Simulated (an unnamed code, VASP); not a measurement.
MoS2: VASP beside the unnamed code

```
Mo S
1.0
     3.14930    0.00000    0.00000
    -1.57465    2.72737    0.00000
     0.00000    0.00000   12.08914
Mo S
2 4
Direct
  0.33333 0.66667 0.25000
  0.66667 0.33333 0.75000
  0.33333 0.66667 0.62048
  0.66667 0.33333 0.12048
  0.33333 0.66667 0.87952
  0.66667 0.33333 0.37952
```

Alike in both runs: functional PBE; dispersion D3(BJ); k mesh 12 × 12 × 3; no spin polarisation.

The unnamed code relaxed the structure, and its values are those at the end. VASP's run is a single point on that final structure, the one shown.

```csv
,VASP,unnamed code
version,VASP 6.6.1,unnamed code
potentials or method,"VASP PAW PBE potentials, release 64 (Mo_sv, S)","scalar-relativistic, plane waves, PAW"
plane-wave cutoff (eV),520,420
occupations,"gaussian, width 0.01 eV",fixed
valence electrons in the cell,52,52
```

```csv
,VASP,unnamed code,unnamed code less VASP
gap on the k mesh at the Fermi level (eV),0.80,0.78,-0.016
least direct gap on the mesh (eV),1.70,1.70,-0.004
pressure (GPa),-0.1,0.0,+0.15
rms of the force components (eV/Å),0.006,0.000,-0.0062
```

Cost of the runs:

|  | VASP | unnamed code |
| --- | --- | --- |
| wall time | not given | 5.6 s |
| run on | 1 core | 16 threads |
| processor | Intel Xeon 6975P-C (Granite Rapids) | Arm Neoverse V2 |
| launch command | `mpirun -np 1 vasp_std > vasp.out` | `dft run input.yaml --threads 16 --pin off --max-ram 24576MiB --backend cpu --events-out ev --progress --plain --runs-dir out` |

Each time is that of a single run on a shared host, so it is rough. The unnamed code's time covers its whole relaxation, of 7 steps. The unnamed code was a development build. These times show the scale of the cost.
